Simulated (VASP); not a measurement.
Set up this calculation in VASP 6.6.1, as the native input.

| Property | Result |
| --- | --- |
| Task | single point |
| Functional | PBE |
| Potentials or basis | VASP PAW PBE potentials, release 64 (Si, B) |
| Cutoff | 500 eV |
| k mesh | 5 × 5 × 5 |
| Occupations | gaussian, width 0.2 eV |
| Spin | no spin polarisation |
| Dipole correction | no |
| Further INCAR settings | ALGO = Normal; EDIFF = 1e-06; NBANDS = 24 |

The structure of Si3B5 lies in POSCAR:

```
Si3B5
1.0
   -2.3261053954      2.3261053954      4.8039575481
    2.3261053954     -2.3261053954      4.8039575481
    2.3261053954      2.3261053954     -4.8039575481
Si B
3 5
Direct
    0.0000000000      0.0000000000      0.0000000000
    0.2537127483      0.2537127483      0.0000000000
    0.7462872517      0.7462872517      0.0000000000
    0.5000000000      0.8364360987      0.3364360987
    0.5000000000      0.1635639013      0.6635639013
    0.1635639013      0.5000000000      0.6635639013
    0.8364360987      0.5000000000      0.3364360987
    0.5000000000      0.5000000000      0.0000000000
```

The cell was generated, and may not be a known phase.

These files were run (other wordings do the same):

INCAR

```
SYSTEM = Si3B5
PREC     = Accurate       ! precision mode
ENCUT    = 500            ! plane-wave cutoff, eV
EDIFF    = 1E-6           ! SCF threshold, eV
ISMEAR   = 0              ! smearing method
SIGMA    = 0.2            ! smearing width, eV
LREAL    = .False.        ! projectors in reciprocal space
LASPH    = .True.         ! aspherical terms in the spheres
NELM     = 120            ! most SCF steps
ALGO     = Normal         ! electronic algorithm
ISIF     = 2              ! what is computed and relaxed
LWAVE    = .False.        ! write WAVECAR
LCHARG   = .False.        ! write CHGCAR
GGA      = PE             ! functional
NBANDS   = 24             ! bands
GGA_COMPAT= .False.
```

KPOINTS

```
Automatic mesh
0
Gamma
  5 5 5
  0 0 0
```

Potentials or basis: VASP PAW PBE potentials, release 64 (Si, B).

Run with:

```bash
$ cat potpaw_PBE.64/Si/POTCAR potpaw_PBE.64/B/POTCAR > POTCAR
$ mpirun -np 1 vasp_std > vasp.out
```

Results of the run:

The pressure is -0.1 GPa and the largest force is 0.058 eV/Å. The band gap on the k mesh is zero (an odd number of electrons rules out a gap without spin polarisation).

Caveat: an odd number of electrons without spin polarisation forces a metal; a magnetic or distorted state may lie lower.

It took 46 s on 1 thread of Intel(R) Xeon(R) Processor (Emerald Rapids), on a shared host, peak memory 0.25 GiB.
